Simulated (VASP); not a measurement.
Set up this calculation in VASP 6.6.1, as the native input.

```yaml
Task: single point
Functional: PBE
Potentials_or_basis: VASP PAW PBE potentials, release 64 (Si)
Cutoff: 400 eV
k_mesh: 2 × 2 × 2
Occupations: gaussian, width 0.02 eV
Spin: no spin polarisation
Dipole_correction: no
Further_INCAR_settings: ALGO = Normal; EDIFF = 1e-06; NBANDS = 48
```

The structure of Si (a cell with a defect) lies in POSCAR:

```
Si
1.0
    0.0000000000      5.4300000000      5.4300000000
    5.4300000000      0.0000000000      5.4300000000
    5.4300000000      5.4300000000      0.0000000000
Si
17
Direct
   -0.0233314917     -0.0245279926      0.0685289134
    0.1294270718      0.1282355433      0.1307699816
    0.0126394107      0.0114287293      0.5029570902
    0.1039824125      0.1028010129      0.6863805709
    0.0128768877      0.4989078269     -0.0142798343
    0.1294293738      0.6077632597      0.1309557090
    0.0124702578      0.4691693370      0.5032168508
    0.1469615101      0.6174313076      0.6144202578
    0.5000953959      0.0117086556     -0.0142931860
    0.6089821363      0.1282447514      0.1309265193
    0.4703378453      0.0112833333      0.5031872007
    0.6186139042      0.1457435543      0.6143973297
    0.5001246777      0.4989342541     -0.0145112339
    0.6425556169      0.6413845304      0.0709742173
    0.5167455801      0.5155439227      0.4479645488
    0.6186079190      0.6174600368      0.6140734807
    0.8208547882      0.8196341621      0.5364207182
```

One way to write it, as run:

INCAR

```
ALGO = Normal ; EDIFF = 1E-6
ENCUT = 400 ; GGA = PE
GGA_COMPAT = False ; ISIF = 2
ISMEAR = 0 ; LASPH = True
LCHARG = True ; LELF = True
LREAL = False ; LVHAR = True
LWAVE = False ; NBANDS = 48
NELM = 120 ; PREC = Accurate
SIGMA = 0.02
```

KPOINTS

```
k-points
0
Gamma
  2 2 2
```

Potentials or basis: VASP PAW PBE potentials, release 64 (Si).

Run with:

```bash
$ cat potpaw_PBE.64/Si/POTCAR > POTCAR
$ mpirun -np 1 vasp_std > vasp.out
```

Results of the run:

```yaml
Pressure: 4.6 GPa
Largest_force: 0.040 eV/Å
Band_gap_on_the_k_mesh: 0.10 eV
```

Caveat: the k points lie up to 0.50 Å⁻¹ apart.

It took 4.6 min on 1 thread of Intel Xeon 8481C, with other jobs on the host, peak memory 0.34 GiB.
